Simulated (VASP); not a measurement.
# Al15N15O (a cell with a defect) in VASP: a series of runs

The runs below take Al15N15O (a cell with a defect) through single point, relaxation of the atoms, with PBE.

All numbers are computed with VASP 6.6.1; they aren't measurements. Logs are shortened: lines on timing, memory, paths and dates and some standing lists are left out, and cuts for length are marked.

### 1 The cell of the first run

The cell holds a defect, 31 atoms: a = 6.260 Å, b = 6.260 Å, c = 10.035 Å, α = 90.00°, β = 90.00°, γ = 120.00°.

### 2 Single point, PBE, collinear spin

The input, INCAR:

```
SYSTEM = Al15N15O
ALGO     = Normal         ! electronic algorithm
EDIFF    = 1E-6           ! SCF threshold, eV
ENCUT    = 520            ! plane-wave cutoff, eV
GGA      = PE             ! functional
GGA_COMPAT= .False.      
ISIF     = 2              ! what is computed and relaxed
ISMEAR   = 0              ! smearing method
ISPIN    = 2              ! spin polarisation
ISYM     = -1           
LASPH    = .True.         ! aspherical terms in the spheres
LCHARG   = .True.         ! write CHGCAR
LELF     = .True.         ! ELF
LORBIT   = 11             ! projections on sites
LREAL    = Auto         
LVHAR    = .True.       
LWAVE    = .False.        ! write WAVECAR
MAGMOM   = 0 0 0 0 0 0 0 0 0 0 0 0 0 0 0 0.03 0.03 0.05 0.56 0.33 0.01 0.06 0 0.35 0.01 0.06 0 0.01 0 0 0.01 ! initial moments
NBANDS   = 88             ! bands
NELM     = 200            ! most SCF steps
NUPDOWN  = 2.0            ! fixed moment
PREC     = Accurate       ! precision mode
SIGMA    = 0.01           ! smearing width, eV
```

The input, KPOINTS:

```
explicit points
1
Reciprocal
  0.25000000   0.25000000   0.25000000 1
```

The input, POSCAR:

```
Al15N15O
1.0
    6.2595139102      0.0000000601      0.0000000000
   -3.1297570100      5.4208980298      0.0000000000
    0.0000000000      0.0000000000     10.0348065900
Al O N
15 1 15
Direct
    0.3321900361      0.1676036081      0.2517127589
    0.3355422894      0.1652948751      0.7511553590
    0.1656126190      0.3348501687      1.0004954068
    0.3381092108      0.6690970013      0.2518381306
    0.1699268912      0.8347017383      0.4979557574
    0.3370921341      0.6751192547      0.7477706396
    0.1658155931      0.8337853878      1.0012759789
    0.8302596066      0.1616311758      0.2509834903
    0.6649853940      0.3301993064      0.4979686013
    0.8260659671      0.1638934995      0.7479220281
    0.6661152212      0.3346918148      1.0011961106
    0.8340431951      0.6659917720      0.2486948313
    0.6708187250      0.8269579699      0.5024529637
    0.8346518587      0.6663503689      0.7498182298
    0.6675990030      0.8327488685      0.9983688463
    0.3403107079      0.1600537471      0.4354201638
    0.1670637176      0.3324295005      0.1918833795
    0.3315898964      0.1681732895      0.9409565523
    0.1675010296      0.3344157740      0.7134431755
    0.3587474814      0.7064955013      0.4355196493
    0.1689983626      0.8338741086      0.1901869722
    0.3320607027      0.6698335739      0.9392909408
    0.1685840724      0.8363703183      0.6874621370
    0.7898243547      0.1380728647      0.4345430203
    0.6658327988      0.3312403375      0.1899274038
    0.8304223318      0.1686350166      0.9392290485
    0.6647380810      0.3322277639      0.6873863220
    0.8359087601      0.6638883659      0.4389438496
    0.6697491806      0.8295306342      0.1856382663
    0.8333195830      0.6671193155      0.9387358935
    0.6698545250      0.8313897486      0.6922064032
```

Potentials or basis: VASP PAW PBE potentials, release 64 (Al, O, N).

Command:

```
cat potpaw_PBE.64/Al/POTCAR potpaw_PBE.64/O/POTCAR potpaw_PBE.64/N/POTCAR > POTCAR
mpirun -np 1 vasp_std > vasp.out
```

OUTCAR:

```text
SYSTEM = Al15N15O
   EDIFF = 1E-6
   ENCUT = 520
   GGA = PE
   ISIF = 2
   ISMEAR = 0
   ISPIN = 2
   ISYM = -1
   LASPH = .True.
   LORBIT = 11
   LREAL = Auto
   NELM = 200
   NUPDOWN = 2.0
   PREC = Accurate

 ion  position               nearest neighbor table
   1  0.332  0.168  0.252-  16 1.85  17 1.89  21 1.91  25 1.91   9 3.06   5 3.06   7 3.10  11 3.10
                             3 3.10   4 3.12   8 3.12  12 3.13  12 3.13   8 3.14   4 3.14
   2  0.336  0.165  0.751-  19 1.87  23 1.89  27 1.90  18 1.90   6 3.07  10 3.08  11 3.08   7 3.09
                             9 3.11   3 3.11   5 3.11  14 3.13  14 3.13  10 3.18   6 3.19
   3  0.166  0.335  0.000-  18 1.90  22 1.92  26 1.92  17 1.92   8 3.10   1 3.10   4 3.11   2 3.11
                             7 3.12  11 3.13  15 3.13  15 3.13  10 3.13  11 3.13   6 3.14   7 3.14
   4  0.338  0.669  0.252-  20 1.85  21 1.91  29 1.92  17 1.92   5 3.06   8 3.08  13 3.10   3 3.11
                             7 3.11  15 3.11  12 3.11   1 3.12   1 3.14  12 3.15   8 3.18
   5  0.170  0.835  0.498-  20 1.84  16 1.87  23 1.90  28 1.91   1 3.06   4 3.06   6 3.07  12 3.09
                             9 3.10  13 3.10   2 3.11  14 3.11   9 3.16  13 3.16
   6  0.337  0.675  0.748-  19 1.88  23 1.89  31 1.89  22 1.92  13 3.06  10 3.06   5 3.07   2 3.07
                            15 3.09   7 3.11  14 3.12   3 3.14  14 3.14   2 3.19  10 3.20
   7  0.166  0.834  0.001-  22 1.89  21 1.90  30 1.91  18 1.91  12 3.07   2 3.09  14 3.10   1 3.10
                             4 3.11   6 3.11  15 3.12   3 3.12  11 3.13  11 3.13   3 3.14  15 3.14
   8  0.830  0.162  0.251-  24 1.86  25 1.91  29 1.92  17 1.92   9 3.07   4 3.08  15 3.10   3 3.10
                            11 3.10  13 3.11  12 3.11   1 3.12   1 3.14  12 3.15   4 3.18
   9  0.665  0.330  0.498-  24 1.84  16 1.87  27 1.90  28 1.90   1 3.06   8 3.07  10 3.07  13 3.09
[... 15 lines left out ...]
  18  0.332  0.168  0.941-   3 1.90   2 1.90   7 1.91  11 1.91
  19  0.168  0.334  0.713-   2 1.87   6 1.88  10 1.88
  20  0.359  0.706  0.436-  13 1.83   5 1.84   4 1.85
  21  0.169  0.834  0.190-   7 1.90  12 1.91   1 1.91   4 1.91
  22  0.332  0.670  0.939-   7 1.89  15 1.91   3 1.92   6 1.92
  23  0.169  0.836  0.687-   6 1.89   2 1.89   5 1.90  14 1.92
  24  0.790  0.138  0.435-  13 1.83   9 1.84   8 1.86
  25  0.666  0.331  0.190-  11 1.89  12 1.91   8 1.91   1 1.91
  26  0.830  0.169  0.939-  11 1.90  15 1.92   3 1.92  10 1.92
  27  0.665  0.332  0.687-  10 1.89   2 1.90   9 1.90  14 1.92
  28  0.836  0.664  0.439-  13 1.89   9 1.90   5 1.91  12 1.91
  29  0.670  0.830  0.186-  15 1.88  12 1.89   8 1.92   4 1.92
  30  0.833  0.667  0.939-  15 1.89  14 1.90  11 1.91   7 1.91
  31  0.670  0.831  0.692-  14 1.88  10 1.89   6 1.89  13 1.90

IMPORTANT INFORMATION: All symmetrisations will be switched off!
NOSYMM: (Re-)initialisation of all symmetry stuff for point group C_1.

----------------------------------------------------------------------------------------

                                     Primitive cell

  volume of cell :     340.5029

  direct lattice vectors                    reciprocal lattice vectors
     6.259513910  0.000000060  0.000000000     0.159756813  0.092235641  0.000000000
    -3.129757010  5.420898030  0.000000000    -0.000000002  0.184471279  0.000000000
     0.000000000  0.000000000 10.034806590     0.000000000  0.000000000  0.099653141

  length of vectors
     6.259513910  6.259513910 10.034806590     0.184471279  0.184471279  0.099653141

  position of ions in fractional coordinates (direct lattice)
     0.332190036  0.167603608  0.251712759
     0.335542289  0.165294875  0.751155359
     0.165612619  0.334850169  0.000495407
     0.338109211  0.669097001  0.251838131
     0.169926891  0.834701738  0.497955757
     0.337092134  0.675119255  0.747770640
[... 23 lines left out ...]
     0.833319583  0.667119316  0.938735894
     0.669854525  0.831389749  0.692206403

  ion indices of the primitive-cell ions
   primitive index   ion index
[... 51 lines left out ...]
  ---------------------------------------------------
  free energy    TOTEN  =      -229.36558131 eV

  energy without entropy =     -229.36558131  energy(sigma->0) =     -229.36558131

 E-fermi :   5.7061     XC(G=0): -10.5997

 val. band max:        5.6415412946   @ k =   0.2500   0.2500   0.2500
 cond. band min:       5.9182598034   @ k =   0.2500   0.2500   0.2500
 fundamental gap:      0.2767185088
 Fermi energy:         5.6320863520

 spin component 1

 k-point     1 :       0.2500    0.2500    0.2500
  band No.  band energies     occupation
      1     -12.4176      1.00000
      2      -9.1907      1.00000
      3      -8.7337      1.00000
      4      -8.5887      1.00000
      5      -8.5217      1.00000
      6      -8.2007      1.00000
[... 67 lines left out ...]
     74      12.3951      0.00000
     75      12.5096      0.00000
 Fermi energy:         5.7061155279

 spin component 2

 k-point     1 :       0.2500    0.2500    0.2500
  band No.  band energies     occupation
      1     -12.3703      1.00000
      2      -9.0937      1.00000
      3      -8.6466      1.00000
      4      -8.4939      1.00000
      5      -8.4104      1.00000
      6      -8.1435      1.00000
[... 67 lines left out ...]
     74      12.4892      0.00000
     75      12.5769      0.00000
 [bands above 75 left out]

------------------------ aborting loop because EDIFF is reached ----------------------------------------

  FORCE on cell =-STRESS in cart. coord.  units (eV):
  Direction    XX          YY          ZZ          XY          YZ          ZX
  --------------------------------------------------------------------------------------
  -------------------------------------------------------------------------------------
  Total        3.7473111     -6.2371293      5.2669896     -8.7772540      0.4027856      0.4154684
  in kB       17.6323206    -29.3477271     24.7829035    -41.2998425      1.8952375      1.9549145
  external PRESSURE =       4.3558323 kB  Pullay stress =       0.0000000 kB

 VOLUME and BASIS-vectors are now :
 -----------------------------------------------------------------------------
  energy-cutoff  :      520.00
  volume of cell :      340.50
      direct lattice vectors                 reciprocal lattice vectors
     6.259513910  0.000000060  0.000000000     0.159756813  0.092235641  0.000000000
    -3.129757010  5.420898030  0.000000000    -0.000000002  0.184471279  0.000000000
     0.000000000  0.000000000 10.034806590     0.000000000  0.000000000  0.099653141

 POSITION                                       TOTAL-FORCE (eV/Angst)
 -----------------------------------------------------------------------------------
      1.55479      0.90856      2.52589        -0.004481      0.002701     -0.021023
      1.58300      0.89605      7.53770        -0.019367      0.014132     -0.002332
     -0.01135      1.81519      0.00497         0.004006     -0.003652     -0.014269
      0.02229      3.62711      2.52715        -0.003681     -0.003541      0.004070
     -1.54875      4.52483      4.99689         0.003308     -0.003312      0.013215
     -0.00293      3.65975      7.50373        -0.000921     -0.016889      0.000579
[... 23 lines left out ...]
      3.12825      3.61639      9.42003        -0.000891      0.001222     -0.001303
      1.59092      4.50688      6.94616        -0.005692     -0.001103     -0.016041
 -----------------------------------------------------------------------------------
    total drift:                               -0.000049     -0.001629      0.008244

  FREE ENERGIE OF THE ION-ELECTRON SYSTEM (eV)
  ---------------------------------------------------
  free  energy   TOTEN  =      -229.3655813145 eV

  energy  without entropy=     -229.3655813145  energy(sigma->0) =     -229.36558131

 total charge

# of ion       s       p       d       tot
------------------------------------------
    1        0.368   0.417   0.000   0.785
    2        0.376   0.441   0.000   0.818
    3        0.370   0.421   0.000   0.791
    4        0.373   0.431   0.000   0.805
    5        0.369   0.426   0.000   0.794
    6        0.375   0.436   0.000   0.811
[... 23 lines left out ...]
   30        1.230   2.615   0.000   3.845
   31        1.229   2.628   0.000   3.858
--------------------------------------------------
tot         25.685  48.863   0.000  74.548

 magnetization (x)

# of ion       s       p       d       tot
------------------------------------------
    1       -0.000   0.000   0.000  -0.000
    2       -0.002  -0.003   0.000  -0.006
    3        0.002   0.001   0.000   0.002
    4       -0.001  -0.001   0.000  -0.002
    5       -0.001  -0.001   0.000  -0.001
    6       -0.003  -0.004   0.000  -0.006
[... 23 lines left out ...]
   30       -0.000   0.000   0.000   0.000
   31       -0.000   0.005   0.000   0.005
--------------------------------------------------
tot          0.028   1.276   0.000   1.304
```

Wall time 6.3 min (1 thread of Intel Xeon 8259CL, shared host); peak memory 0.55 GiB.

What came out:

```
Free energy                                           : -229.3656 eV
Pressure                                              : 0.4 GPa
Largest force                                         : 0.024 eV/Å
Net moment                                            : 2.00 μB per cell
Site moments                                          : Al -0.00, -0.01, +0.00 (each value once); O +0.03; N +0.02, +0.04, +0.48, +0.30, +0.01, +0.05, +0.00, +0.31 (each value once) μB
Valence electrons inside the program's atomic spheres : Al 0.79, 0.82, 0.81, 0.84, 0.80 (each value once); O 5.11; N 3.83, 3.73, 3.78, 3.84, 3.85, 3.86 (each value once)
```

Forces in eV/Å, atoms in the order of the input:
```
Al  -0.004  0.003 -0.021
Al  -0.019  0.014 -0.002
Al   0.004 -0.004 -0.014
Al  -0.004 -0.004  0.004
Al   0.003 -0.003  0.013
Al  -0.001 -0.017  0.001
Al   0.001  0.002 -0.005
Al  -0.002 -0.004  0.008
Al   0.012  0.000  0.010
Al   0.016  0.014 -0.006
Al   0.000 -0.004 -0.001
Al  -0.003  0.000 -0.001
Al  -0.004 -0.001  0.012
Al   0.002  0.001  0.011
Al   0.003  0.000  0.001
O    0.012 -0.015  0.009
N    0.001  0.002  0.000
N    0.006 -0.003  0.004
N    0.000 -0.003 -0.014
N   -0.002  0.012 -0.004
N   -0.001 -0.002  0.003
N   -0.003  0.009  0.006
N    0.001 -0.002 -0.011
N   -0.003  0.006 -0.001
N    0.001  0.004  0.002
N   -0.008 -0.002  0.009
N   -0.001 -0.006 -0.008
N   -0.006  0.003  0.007
N    0.006  0.000  0.006
N   -0.001  0.001 -0.001
N   -0.006 -0.001 -0.016
```

Caveat: the total moment is fixed, so each spin has its own Fermi level and the state may be an excited one.

### 3 Relaxation of the atoms, PBE, collinear spin

The input, INCAR:

```
SYSTEM = Al15N15O
PREC = Accurate
ENCUT = 520
EDIFF = 1E-7
ISMEAR = 0
SIGMA = 0.01
LREAL = Auto
LASPH = .TRUE.
NELM = 150
ALGO = Normal
ISIF = 2
LWAVE = .FALSE.
LCHARG = .FALSE.
ISPIN = 2
MAGMOM = 0 0 0 0 0 0 0 0 0 0 0 0 0 0 0 0 0.01 0.01 0.19 0.26 0 0.01 0 0.25 0 0.01 0 0.01 0 0 0
LORBIT = 11
NUPDOWN = 1.0
GGA = PE
IBRION = 2
NSW = 100
EDIFFG = -0.03
NELECT = 127.0
```

The input, KPOINTS:

```
Automatic mesh
0
Gamma
  1 1 1
  0.25 0.25 0.25
```

The input, POSCAR:

```
Al15N15O
1.0
    6.2595139100      0.0000000600      0.0000000000
   -3.1297570100      5.4208980300      0.0000000000
    0.0000000000      0.0000000000     10.0348065900
Al O N
15 1 15
Direct
    0.3333333300      0.1666666700      0.2496176900
    0.3333333300      0.1666666700      0.7496176900
    0.1666666700      0.3333333300      0.9996176900
    0.3333333300      0.6666666700      0.2496176900
    0.1666666700      0.8333333300      0.4996176900
    0.3333333300      0.6666666700      0.7496176900
    0.1666666700      0.8333333300      0.9996176900
    0.8333333300      0.1666666700      0.2496176900
    0.6666666700      0.3333333300      0.4996176900
    0.8333333300      0.1666666700      0.7496176900
    0.6666666700      0.3333333300      0.9996176900
    0.8333333300      0.6666666700      0.2496176900
    0.6666666700      0.8333333300      0.4996176900
    0.8333333300      0.6666666700      0.7496176900
    0.6666666700      0.8333333300      0.9996176900
    0.3333333300      0.1666666700      0.4403823100
    0.1666666700      0.3333333300      0.1903823100
    0.3333333300      0.1666666700      0.9403823100
    0.1666666700      0.3333333300      0.6903823100
    0.3333333300      0.6666666700      0.4403823100
    0.1666666700      0.8333333300      0.1903823100
    0.3333333300      0.6666666700      0.9403823100
    0.1666666700      0.8333333300      0.6903823100
    0.8333333300      0.1666666700      0.4403823100
    0.6666666700      0.3333333300      0.1903823100
    0.8333333300      0.1666666700      0.9403823100
    0.6666666700      0.3333333300      0.6903823100
    0.8333333300      0.6666666700      0.4403823100
    0.6666666700      0.8333333300      0.1903823100
    0.8333333300      0.6666666700      0.9403823100
    0.6666666700      0.8333333300      0.6903823100
```

Potentials or basis: VASP PAW PBE potentials, release 64 (Al, O, N).

Command:

```
cat potpaw_PBE.64/Al/POTCAR potpaw_PBE.64/O/POTCAR potpaw_PBE.64/N/POTCAR > POTCAR
mpirun -np 1 vasp_std > vasp.out
```

Wall time 2.2 h (1 thread of Oxide Virtual Turin-like, shared host); peak memory 0.68 GiB.

Results (log left out):

```
Free energy                                           : -223.5897 eV
Energy gained by relaxing                             : 25.8 meV/atom
Ionic steps                                           : 14
Largest force after relaxing                          : 0.025 eV/Å
Net moment                                            : 1.00 μB per cell
Site moments                                          : Al +0.00, -0.00, -0.01 (each value once); O +0.00; N +0.01, +0.10, +0.27, +0.00, -0.00 (each value once) μB
Valence electrons inside the program's atomic spheres : Al 0.80, 0.82, 0.81, 0.84 (each value once); O 5.13; N 3.83, 3.85, 3.81, 3.79, 3.84, 3.86 (each value once)
```

Forces in eV/Å, atoms in the order of the input:
```
Al  -0.008  0.005  0.010
Al  -0.007  0.004 -0.014
Al  -0.010  0.006 -0.007
Al   0.004  0.003  0.006
Al   0.003 -0.002  0.004
Al   0.002  0.009 -0.002
Al  -0.010  0.000 -0.001
Al  -0.001 -0.005  0.006
Al   0.003 -0.002  0.004
Al  -0.006 -0.006 -0.002
Al  -0.005  0.009 -0.001
Al   0.011 -0.006  0.022
Al   0.008 -0.004 -0.003
Al   0.000  0.000 -0.020
Al   0.006 -0.003  0.000
O   -0.005  0.003  0.016
N    0.000  0.000  0.011
N   -0.002  0.001 -0.004
N   -0.007  0.004  0.002
N    0.011 -0.005 -0.005
N    0.003  0.005  0.002
N   -0.004  0.015  0.006
N    0.002  0.007 -0.012
N    0.010 -0.007 -0.005
N   -0.002 -0.005  0.002
N   -0.015 -0.005  0.006
N   -0.005 -0.005 -0.012
N    0.013 -0.008  0.000
N    0.012 -0.007  0.005
N   -0.001  0.001 -0.003
N   -0.001  0.001 -0.007
```

The path:
```csv
step,energy change (eV),largest force (eV/Å),pressure (GPa)
1,0.0000,1.9299,2.13
2,-0.4869,1.3156,3.59
3,-0.5616,1.0365,3.07
4,-0.7420,0.5366,3.75
5,-0.7465,0.5733,3.88
6,-0.7807,0.2446,4.07
7,-0.7827,0.1585,4.03
8,-0.7918,0.1313,4.11
9,-0.7924,0.1667,4.13
10,-0.7972,0.0807,4.18
11,-0.7975,0.0823,4.19
12,-0.7994,0.0461,4.20
13,-0.7994,0.0439,4.20
14,-0.7998,0.0251,4.21
```

Final structure:
```xyz
31
Lattice="6.2595 0.0000 0.0000 -3.1298 5.4209 0.0000 0.0000 0.0000 10.0348" Properties=species:S:1:pos:R:3 pbc="T T T"
Al    1.5588    0.9070    2.5205
Al    1.5256    0.9261    7.5181
Al   -0.0071    1.8111   10.0002
Al    0.0137    3.6147    2.5368
Al   -1.5469    4.5146    5.0145
Al   -0.0068    3.5929    7.4941
Al   -1.5608    4.5211    0.0084
Al    4.7008    0.8913    2.5368
Al    3.1412    1.7928    5.0145
Al    4.7095    0.9199    7.4941
Al    3.1286    1.8016    0.0084
Al    3.1254    3.6165    2.5078
Al    1.5850    4.5058    5.0540
Al    3.1310    3.6132    7.5227
Al    1.5608    4.5198   10.0218
O     1.6857    0.8337    4.3449
N     0.0016    1.8061    1.9077
N     1.5740    0.8982    9.4502
N    -0.0125    1.8142    7.0673
N     0.0270    3.7870    4.3775
N    -1.5704    4.5209    1.9109
N    -0.0069    3.6318    9.4401
N    -1.5736    4.5372    6.9147
N     4.5583    0.7935    4.3775
N     3.1240    1.8100    1.9109
N     4.6757    0.9005    9.4401
N     3.1083    1.8047    6.9147
N     3.1423    3.6067    4.4113
N     1.5775    4.5101    1.8754
N     3.1368    3.6099    9.4303
N     1.5698    4.5146    6.9535
```

Caveat: the k points lie up to 0.58 Å⁻¹ apart; the cell carries a net charge on a neutralising background, which shifts energy and pressure; the cell is charged against a uniform background, so pressure and absolute levels hang on convention; the total moment is fixed, so each spin has its own Fermi level and the state may be an excited one.
